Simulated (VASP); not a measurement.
# InSe2 (Pmn2_1) in VASP: notebook

Runs on InSe2. Level: PBEsol. Tasks: single point.

All numbers are computed with VASP 6.6.1; they aren't measurements. Logs are shortened: lines on timing, memory, paths and dates and some standing lists are left out, and cuts for length are marked.

### 1 The cell of the first run

Symmetry: Pmn2_1, No. 31, orthorhombic system. Conventional cell: a = 3.833 Å, b = 9.339 Å, c = 3.833 Å, α = 90.00°, β = 90.00°, γ = 90.00°. Within 3.9 Å of In (site symmetry m) lie 9 Se at 2.77 to 3.65 Å and 4 In at 3.83 Å. Within 4.0 Å of Se (site symmetry m) lie 5 In at 2.77 to 3.16 Å and 11 Se at 3.68 to 3.93 Å. Se (site symmetry m) has 11 Se at 2.71 to 3.93 Å and 4 In at 3.06 to 3.65 Å within 4.0 Å.

### 2 Single point, PBEsol (atoms displaced along several vibrational modes)

Contents of INCAR:

```
SYSTEM = InSe2
ALGO = Normal ; EDIFF = 1E-6
ENCUT = 500 ; GGA = PS
GGA_COMPAT = .False. ; ISIF = 2
ISMEAR = 0 ; LASPH = .True.
LCHARG = .True. ; LELF = .True.
LREAL = .False. ; LVHAR = .True.
LWAVE = .False. ; NBANDS = 34
NELM = 120 ; PREC = Accurate
SIGMA = 0.15
```

Contents of KPOINTS:

```
k-points
0
Gamma
  10 10 4
  0 0 0
```

Contents of POSCAR:

```
InSe2
1.0
    3.8326248902      0.0000000000      0.0000000000
    0.0000000000      3.8326248902      0.0000000000
    0.0000000000      0.0000000000      9.3391386540
In Se
2 4
Direct
    0.0414399438      0.5000000000      0.7051305665
    0.5414399438      0.0000000000      0.2948694335
    0.0336797860      0.5000000000      0.3669976376
    0.5336797860      0.0000000000      0.6330023624
   -0.0939304029      0.0000000000      0.0038547452
    0.4060695971      0.5000000000     -0.0038547452
```

Potentials or basis: VASP PAW PBE potentials, release 64 (In_d, Se).

Command:

```sh
cat potpaw_PBE.64/In_d/POTCAR potpaw_PBE.64/Se/POTCAR > POTCAR
mpirun -np 1 vasp_std > vasp.out
```

OUTCAR:

```text
SYSTEM = InSe2
   EDIFF = 1E-6
   ENCUT = 500
   GGA = PS
   ISIF = 2
   ISMEAR = 0
   LASPH = .True.
   LREAL = .False.
   NELM = 120
   PREC = Accurate

 ion  position               nearest neighbor table
   1  0.041  0.500  0.705-   4 2.77   4 2.77   4 2.81   4 2.81   6 3.06   3 3.16
   2  0.541  0.000  0.295-   3 2.77   3 2.77   3 2.81   3 2.81   5 3.06   4 3.16
   3  0.034  0.500  0.367-   2 2.77   2 2.77   2 2.81   2 2.81   1 3.16
   4  0.534  0.000  0.633-   1 2.77   1 2.77   1 2.81   1 2.81   2 3.16
   5  0.906  0.000  0.004-   6 2.71   6 2.71   6 2.71   6 2.71   2 3.06
   6  0.406  0.500  0.996-   5 2.71   5 2.71   5 2.71   5 2.71   1 3.06

  LATTYP: Found a simple tetragonal cell.
 ALAT       =     3.8326248902
 C/A-ratio  =     2.4367473785

  Lattice vectors:

 A1 = (   3.8326248902,   0.0000000000,   0.0000000000)
 A2 = (   0.0000000000,   3.8326248902,   0.0000000000)
 A3 = (   0.0000000000,   0.0000000000,   9.3391386540)

Analysis of symmetry for initial positions (statically):
=====================================================================
 Subroutine PRICEL returns:
 Original cell was already a primitive cell.

 Routine SETGRP: Setting up the symmetry group for a
 simple tetragonal supercell.

 Subroutine GETGRP returns: Found  4 space group operations
 (whereof  2 operations were pure point group operations)
 out of a pool of 16 trial point group operations.

The static configuration has the point symmetry C_1h.
 The point group associated with its full space group is C_2v.

Analysis of symmetry for dynamics (positions and initial velocities):
=====================================================================
 Subroutine PRICEL returns:
 Original cell was already a primitive cell.

 Routine SETGRP: Setting up the symmetry group for a
 simple tetragonal supercell.

 Subroutine GETGRP returns: Found  4 space group operations
 (whereof  2 operations were pure point group operations)
 out of a pool of 16 trial point group operations.

The dynamic configuration has the point symmetry C_1h.
 The point group associated with its full space group is C_2v.

 Subroutine INISYM returns: Found  4 space group operations
 (whereof  2 operations are pure point group operations),
 and found     1 'primitive' translations

----------------------------------------------------------------------------------------

                                     Primitive cell

  volume of cell :     137.1827

  direct lattice vectors                    reciprocal lattice vectors
     3.832624890  0.000000000  0.000000000     0.260917786  0.000000000  0.000000000
     0.000000000  3.832624890  0.000000000     0.000000000  0.260917786  0.000000000
     0.000000000  0.000000000  9.339138654     0.000000000  0.000000000  0.107076256

  length of vectors
     3.832624890  3.832624890  9.339138654     0.260917786  0.260917786  0.107076256

  position of ions in fractional coordinates (direct lattice)
     0.041439944  0.500000000  0.705130567
     0.541439944  0.000000000  0.294869433
     0.033679786  0.500000000  0.366997638
     0.533679786  0.000000000  0.633002362
     0.906069597  0.000000000  0.003854745
     0.406069597  0.500000000  0.996145255

  ion indices of the primitive-cell ions
   primitive index   ion index
                 1           1
                 2           2
                 3           3
                 4           4
                 5           5
                 6           6

----------------------------------------------------------------------------------------

 KPOINTS: k-points

Automatic generation of k-mesh.
 Grid dimensions read from file:
 generate k-points for:   10   10    4

 Generating k-lattice:

  Cartesian coordinates                     Fractional coordinates (reciprocal lattice)
     0.026091779  0.000000000  0.000000000     0.100000000  0.000000000  0.000000000
     0.000000000  0.026091779  0.000000000     0.000000000  0.100000000  0.000000000
     0.000000000  0.000000000  0.026769064     0.000000000  0.000000000  0.250000000

  Length of vectors
     0.026091779  0.026091779  0.026769064

  Shift w.r.t. Gamma in fractional coordinates (k-lattice)
     0.000000000  0.000000000  0.000000000

 Subroutine IBZKPT returns following result:
 ===========================================

 Found    108 irreducible k-points:

 Following reciprocal coordinates:
            Coordinates               Weight
  0.000000  0.000000  0.000000      1.000000
  0.100000  0.000000  0.000000      2.000000
  0.000000  0.100000  0.000000      2.000000
  0.200000  0.000000  0.000000      2.000000
  0.000000  0.200000  0.000000      2.000000
  0.300000  0.000000  0.000000      2.000000
[... 16 lines left out ...]
 -0.200000  0.300000  0.000000      4.000000
  0.400000  0.200000  0.000000      4.000000
 [... further k-points ...]
   k-points           NKPTS =    108   k-points in BZ     NKDIM =    108   number of bands    NBANDS=     34
   number of dos      NEDOS =    301   number of ions     NIONS =      6
   total plane-waves  NPLWV =  54880
   dimension x,y,z NGX =    28 NGY =   28 NGZ =   70
   dimension x,y,z NGXF=    56 NGYF=   56 NGZF=  140
   ions per type =               2   4
   NGX,Y,Z   is equivalent  to a cutoff of  12.15, 12.15, 12.46 a.u.
   NGXF,Y,Z  is equivalent  to a cutoff of  24.29, 24.29, 24.92 a.u.
 SYSTEM =  InSe2
   PREC   = accura    normal or accurate (medium, high low for compatibility)
   ISTART =      0    job   : 0-new  1-cont  2-samecut
   ICHARG =      2    charge: 1-file 2-atom 10-const
   ISPIN  =      1    spin polarized calculation?
   LNONCOLLINEAR =      F non collinear calculations
   LSORBIT =      F    spin-orbit coupling
   LASPH  =      T    aspherical Exc in radial PAW
   ENCUT  =  500.0 eV  36.75 Ry    6.06 a.u.   6.99  6.99 17.03*2*pi/ulx,y,z
   NELM   =    120;   NELMIN=  2; NELMDL= -5     # of ELM steps
   EDIFF  = 0.1E-05   stopping-criterion for ELM
   LREAL  =      F    real-space projection
   EDIFFG = 0.1E-04   stopping-criterion for IOM
   NSW    =      0    number of steps for IOM
   IBRION =     -1    ionic relax: 0-MD 1-quasi-New 2-CG
   NFREE  =      0    steps in history (QN), initial steepest desc. (CG)
   ISIF   =      2    stress and relaxation
   ISYM   =      2    0-nonsym 1-usesym 2-fastsym
   POTIM  = 0.5000    time-step for ionic-motion
   TEBEG  =    0.0;   TEEND  =   0.0 temperature during run
   PSTRESS=    0.0 pullay stress
   NELECT =      50.0000    total number of electrons
   NUPDOWN=      -1.0000    fix difference up-down
   EMIN   =  10.00;   EMAX   =-10.00  energy-range for DOS
   EFERMI =   0.00;   METHOD = LEGACY
   ISMEAR =     0;   SIGMA  =   0.15  broadening in eV -4-tet -1-fermi 0-gaus
   EFERMI_NEDOS =   21; number of points for ismear=-14 and -15
   IALGO  =     38    algorithm
   IMIX   =      4    mixing-type and parameters
     AMIX     =   0.40;   BMIX     =  1.00
     AMIX_MAG =   1.60;   BMIX_MAG =  1.00
  volume/ion in A,a.u.               =      22.86       154.29
  Fermi-wavevector in a.u.,A,eV,Ry     =   1.169405  2.209855 18.606082  1.367508
  Thomas-Fermi vector in A             =   2.305878
   LORBIT       =      0    0 simple, 1 ext, 2 COOP (PROOUT), +10 PAW based schemes
   GGA     = PS    functional components
   LHFCALC =     F    Hartree Fock is set to
   AEXX    =    0.0000 exact exchange contribution
   IVDW    =     0    specifies the selected vdW correction
   LEPSILON=     F    determine dielectric tensor
   LRPA    =     F    only Hartree local field effects (RPA)
 non-spin polarized calculation
 Gauss-broadening in eV      SIGMA  =   0.15
  energy-cutoff  :      500.00
  volume of cell :      137.18
 maximum number of plane-waves:      3504
   NGX = 13   NGY = 13   NGZ = 35

 number of electron      49.9999996 magnetization

 Free energy of the ion-electron system (eV)
  ---------------------------------------------------
  ext. energy  EPLUGINS =         0.00000000
  ---------------------------------------------------
  free energy    TOTEN  =       -22.81426593 eV

  energy without entropy =      -22.79283098  energy(sigma->0) =      -22.80354845

 E-fermi :   5.6541     XC(G=0): -10.3296

 val. band max:        5.6511316605   @ k =   0.5000   0.2000   0.0000
 cond. band min:       5.6837087596   @ k =   0.4000   0.2000   0.0000
 fundamental gap:      0.0325770992
 Fermi energy:         5.6540700955

 k-point     1 :       0.0000    0.0000    0.0000
  band No.  band energies     occupation
      1      -9.9073      2.00000
      2      -9.0816      2.00000
      3      -9.0137      2.00000
      4      -8.8241      2.00000
      5      -8.8198      2.00000
      6      -8.7685      2.00000
[... 26 lines left out ...]
     33      11.6069      0.00000
     34      11.7958      0.00000

 k-point     2 :       0.1000    0.0000    0.0000
  band No.  band energies     occupation
      1      -9.8249      2.00000
      2      -9.0636      2.00000
      3      -8.9887      2.00000
      4      -8.8172      2.00000
      5      -8.8127      2.00000
      6      -8.7717      2.00000
[... 26 lines left out ...]
     33      11.6253      0.00000
     34      11.6748      0.00000

 k-point     3 :       0.0000    0.1000    0.0000
  band No.  band energies     occupation
      1      -9.8249      2.00000
      2      -9.0634      2.00000
      3      -8.9887      2.00000
      4      -8.8175      2.00000
      5      -8.8129      2.00000
      6      -8.7749      2.00000
[... 26 lines left out ...]
     33      11.3620      0.00000
     34      12.0139      0.00000
[... 704 lines left out ...]
 k-point    23 :      -0.2000    0.3000    0.0000
  band No.  band energies     occupation
      1      -9.0287      2.00000
      2      -9.0230      2.00000
      3      -8.9810      2.00000
      4      -8.8162      2.00000
      5      -8.7960      2.00000
      6      -8.7940      2.00000
[... 26 lines left out ...]
     33      10.9433      0.00000
     34      12.0816      0.00000

 k-point    24 :       0.4000    0.2000    0.0000
  band No.  band energies     occupation
      1      -9.0379      2.00000
      2      -9.0285      2.00000
      3      -8.8790      2.00000
      4      -8.8228      2.00000
      5      -8.8132      2.00000
      6      -8.8091      2.00000
[... 26 lines left out ...]
     33      11.3427      0.00000
     34      11.7214      0.00000

 [... further k-points ...]

------------------------ aborting loop because EDIFF is reached ----------------------------------------

  FORCE on cell =-STRESS in cart. coord.  units (eV):
  Direction    XX          YY          ZZ          XY          YZ          ZX
  --------------------------------------------------------------------------------------
  -------------------------------------------------------------------------------------
  Total       -0.3080971      0.9471185      0.3432826      0.0000000      0.0000000      0.0000000
  in kB       -3.5983116     11.0615366      4.0092483      0.0000000      0.0000000      0.0000000
  external PRESSURE =       3.8241578 kB  Pullay stress =       0.0000000 kB

 VOLUME and BASIS-vectors are now :
 -----------------------------------------------------------------------------
  energy-cutoff  :      500.00
  volume of cell :      137.18
      direct lattice vectors                 reciprocal lattice vectors
     3.832624890  0.000000000  0.000000000     0.260917786  0.000000000  0.000000000
     0.000000000  3.832624890  0.000000000     0.000000000  0.260917786  0.000000000
     0.000000000  0.000000000  9.339138654     0.000000000  0.000000000  0.107076256

 POSITION                                       TOTAL-FORCE (eV/Angst)
 -----------------------------------------------------------------------------------
      0.15882      1.91631      6.58531         0.047701      0.000000      0.002204
      2.07514      0.00000      2.75383         0.047701      0.000000     -0.002204
      0.12908      1.91631      3.42744         0.094286      0.000000     -0.016535
      2.04539      0.00000      5.91170         0.094286      0.000000      0.016535
      3.47262      0.00000      0.03600        -0.141986      0.000000      0.176911
      1.55631      1.91631      9.30314        -0.141986      0.000000     -0.176911
 -----------------------------------------------------------------------------------
    total drift:                                0.000420      0.000000      0.000008

  FREE ENERGIE OF THE ION-ELECTRON SYSTEM (eV)
  ---------------------------------------------------
  free  energy   TOTEN  =       -22.8142659250 eV

  energy  without entropy=      -22.7928309768  energy(sigma->0) =      -22.80354845
```

It took 6.1 min on 1 thread of Oxide Virtual Turin-like, shared host; peak memory 0.45 GiB.

What came out:

```
Free energy            : -22.8143 eV
Pressure               : 0.4 GPa
Largest force          : 0.227 eV/Å
Band gap on the k mesh : zero (bands 25 and 26 overlap by 1.97 eV)
```

Forces on the atoms (eV/Å):
```
In   0.048  0.000  0.002
In   0.048  0.000 -0.002
Se   0.094  0.000 -0.017
Se   0.094  0.000  0.017
Se  -0.142  0.000  0.177
Se  -0.142  0.000 -0.177
```

Caveat: the cell differs from its parent crystal (atoms displaced along several vibrational modes); the PAW data sets were made with another functional, which shifts forces and pressure a little; spin-orbit coupling is left out, which moves the levels of the heavy elements.

### 3 Single point, PBEsol (atoms displaced along several vibrational modes)

Changes to INCAR since step 2:

```diff
@@ -5,4 +5,3 @@
 ISMEAR = 0 ; LASPH = .True.
-LCHARG = .True. ; LELF = .True.
-LREAL = .False. ; LVHAR = .True.
+LCHARG = .False. ; LREAL = .False.
 LWAVE = .False. ; NBANDS = 34
```

KPOINTS is that of step 2.

Contents of POSCAR:

```
InSe2
1.0
    3.8326248902      0.0000000000      0.0000000000
    0.0000000000      3.8326248902      0.0000000000
    0.0000000000      0.0000000000      9.3391386540
In Se
2 4
Direct
    0.0138133146      0.5000000000      0.7051305665
    0.5138133146      0.0000000000      0.2948694335
    0.0112265953      0.5000000000      0.3669976376
    0.5112265953      0.0000000000      0.6330023624
   -0.0313101343      0.0000000000     -0.0038547452
    0.4686898657      0.5000000000      0.0038547452
```

Potentials or basis: VASP PAW PBE potentials, release 64 (In_d, Se).

Command:

```sh
cat potpaw_PBE.64/In_d/POTCAR potpaw_PBE.64/Se/POTCAR > POTCAR
mpirun -np 1 vasp_std > vasp.out
```

OUTCAR:

```text
SYSTEM = InSe2
   EDIFF = 1E-6
   ENCUT = 500
   GGA = PS
   ISIF = 2
   ISMEAR = 0
   LASPH = .True.
   LREAL = .False.
   NELM = 120
   PREC = Accurate

 ion  position               nearest neighbor table
   1  0.014  0.500  0.705-   4 2.79   4 2.79   4 2.80   4 2.80   3 3.16   6 3.29   5 3.33   5 3.33

   2  0.514  0.000  0.295-   3 2.79   3 2.79   3 2.80   3 2.80   4 3.16   5 3.29   6 3.33   6 3.33

[... 1100 lines left out ...]
  --------------------------------------------------------------------------------------
  -------------------------------------------------------------------------------------
  Total        0.2731680     -0.0772453      0.0935982      0.0000000      0.0000000      0.0000000
  in kB        3.1903698     -0.9021588      1.0931475      0.0000000      0.0000000      0.0000000
  external PRESSURE =       1.1271195 kB  Pullay stress =       0.0000000 kB

 VOLUME and BASIS-vectors are now :
 -----------------------------------------------------------------------------
  energy-cutoff  :      500.00
  volume of cell :      137.18
      direct lattice vectors                 reciprocal lattice vectors
     3.832624890  0.000000000  0.000000000     0.260917786  0.000000000  0.000000000
     0.000000000  3.832624890  0.000000000     0.000000000  0.260917786  0.000000000
     0.000000000  0.000000000  9.339138654     0.000000000  0.000000000  0.107076256

 POSITION                                       TOTAL-FORCE (eV/Angst)
 -----------------------------------------------------------------------------------
      0.05294      1.91631      6.58531         0.017296      0.000000     -0.003314
      1.96925      0.00000      2.75383         0.017296      0.000000      0.003314
      0.04303      1.91631      3.42744         0.003145      0.000000     -0.002334
      1.95934      0.00000      5.91170         0.003145      0.000000      0.002334
      3.71262      0.00000      9.30314        -0.020440      0.000000      0.016332
      1.79631      1.91631      0.03600        -0.020440      0.000000     -0.016332
 -----------------------------------------------------------------------------------
    total drift:                               -0.000697      0.000000     -0.000007

  FREE ENERGIE OF THE ION-ELECTRON SYSTEM (eV)
  ---------------------------------------------------
  free  energy   TOTEN  =       -22.7480298381 eV

  energy  without entropy=      -22.7206103931  energy(sigma->0) =      -22.73432012
```

stdout:

```text
POSCAR found type information on POSCAR InSe
 POSCAR found :  2 types and       6 ions
 scaLAPACK will be used
 -----------------------------------------------------------------------------
|                                                                             |
|                                                                             |
|     You enforced a specific xc type in the INCAR file but a different       |
|     I HOPE YOU KNOW WHAT YOU ARE DOING!                                     |
|                                                                             |
 -----------------------------------------------------------------------------

 LDA part: xc-table for (Slater+PW92), standard interpolation
 POSCAR, INCAR and KPOINTS ok, starting setup
 FFT: planning ... GRIDC
 FFT: planning ... GRID_SOFT
 FFT: planning ... GRID
 WAVECAR not read
 entering main loop
```

Run time: 6 min. Hardware: 1 thread of Oxide Virtual Turin-like, shared host; peak memory 0.45 GiB.

Results:

```yaml
Free_energy: -22.7480 eV
Pressure: 0.1 GPa
Largest_force: 0.026 eV/Å
Band_gap_on_the_k_mesh: zero (bands 25 and 26 overlap by 2.29 eV)
```

Forces on the atoms (eV/Å):
```
In   0.017  0.000 -0.003
In   0.017  0.000  0.003
Se   0.003  0.000 -0.002
Se   0.003  0.000  0.002
Se  -0.020  0.000  0.016
Se  -0.020  0.000 -0.016
```

Levels at points of the mesh, in eV from the Fermi level:
| k point | band 22 | band 23 | band 24 | band 25 | band 26 | band 27 | band 28 | band 29 |
| --- | --- | --- | --- | --- | --- | --- | --- | --- |
| (0.00, 0.00, 0.00) | -1.95 | -1.79 | -1.79 | 0.20 | 0.68 | 2.96 | 3.02 | 3.22 |
| (0.50, 0.00, 0.00) | -2.01 | -1.38 | -1.38 | -0.99 | -0.99 | 1.96 | 1.96 | 3.08 |
| (0.00, 0.50, 0.00) | -1.99 | -1.26 | -1.26 | -0.98 | -0.98 | 1.86 | 1.86 | 3.08 |
| (0.50, 0.50, 0.00) | -3.78 | -1.58 | -1.58 | -1.03 | -1.03 | 2.59 | 2.59 | 3.85 |
| (0.00, 0.00, 0.50) | -1.71 | -1.71 | -0.93 | 0.18 | 0.75 | 2.01 | 2.96 | 3.02 |
| (0.50, 0.00, 0.50) | -1.65 | -1.00 | -1.00 | -1.00 | -1.00 | 1.27 | 1.27 | 3.62 |
| (0.00, 0.50, 0.50) | -1.69 | -1.00 | -1.00 | -0.87 | -0.87 | 1.16 | 1.16 | 3.63 |
| (0.50, 0.50, 0.50) | -3.57 | -1.98 | -1.98 | -1.43 | -1.43 | 3.60 | 3.60 | 4.78 |

Caveat: the cell differs from its parent crystal (atoms displaced along several vibrational modes); the PAW data sets were made with another functional, which shifts forces and pressure a little; spin-orbit coupling is left out, which moves the levels of the heavy elements.

The gap in the log of VASP goes by the Fermi energy; the results here count the filled bands.